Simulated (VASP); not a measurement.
HfC3: single point with PBE

Crystal: HfC3.

```
Hf C
1.0
     3.76571    0.00000    0.00000
     0.00000    3.76571    0.00000
     0.00000    0.00000    3.76571
Hf C
1 3
Direct
  0.00000 0.00000 0.00000
  0.50000 0.00000 0.00000
  0.00000 0.50000 0.00000
  0.00000 0.00000 0.50000
```

```json
{
  "Program": "VASP 6.6.1",
  "Task": "single point",
  "Functional": "PBE",
  "Potentials or basis": "VASP PAW PBE potentials, release 64 (Hf_pv, C)",
  "Cutoff": "600 eV",
  "k mesh": "6 × 6 × 6",
  "Occupations": "gaussian, width 0.1 eV",
  "Spin": "no spin polarisation",
  "Dipole correction": "no",
  "Further INCAR settings": "ALGO = Normal; EDIFF = 1e-06; NBANDS = 19"
}
```

| Property | Result |
| --- | --- |
| Pressure | 61.6 GPa |
| Band gap on the k mesh | zero (bands 11 and 12 overlap by 4.82 eV) |

Levels at points of the mesh, in eV from the Fermi level:
| k point | band 8 | band 9 | band 10 | band 11 | band 12 | band 13 | band 14 | band 15 |
| --- | --- | --- | --- | --- | --- | --- | --- | --- |
| (0.00, 0.00, 0.00) | -0.85 | -0.85 | 1.02 | 1.02 | 1.02 | 3.47 | 3.47 | 3.47 |
| (0.50, 0.00, 0.00) | -2.12 | -2.12 | -0.48 | 0.03 | 0.03 | 0.16 | 3.25 | 3.25 |
| (0.50, 0.50, 0.00) | -4.21 | -3.97 | -1.98 | -1.98 | -0.02 | -0.02 | 2.76 | 3.24 |
| (0.50, 0.50, 0.50) | -4.82 | -4.82 | -4.17 | -4.17 | -3.80 | 3.28 | 3.28 | 3.28 |

It took 24 s on 1 thread of Intel(R) Xeon(R) Processor (Emerald Rapids), with other jobs on the host, peak memory 0.18 GiB.

Caveat: the cell stands under pressure; spin-orbit coupling is left out, which moves the levels of the heavy elements.
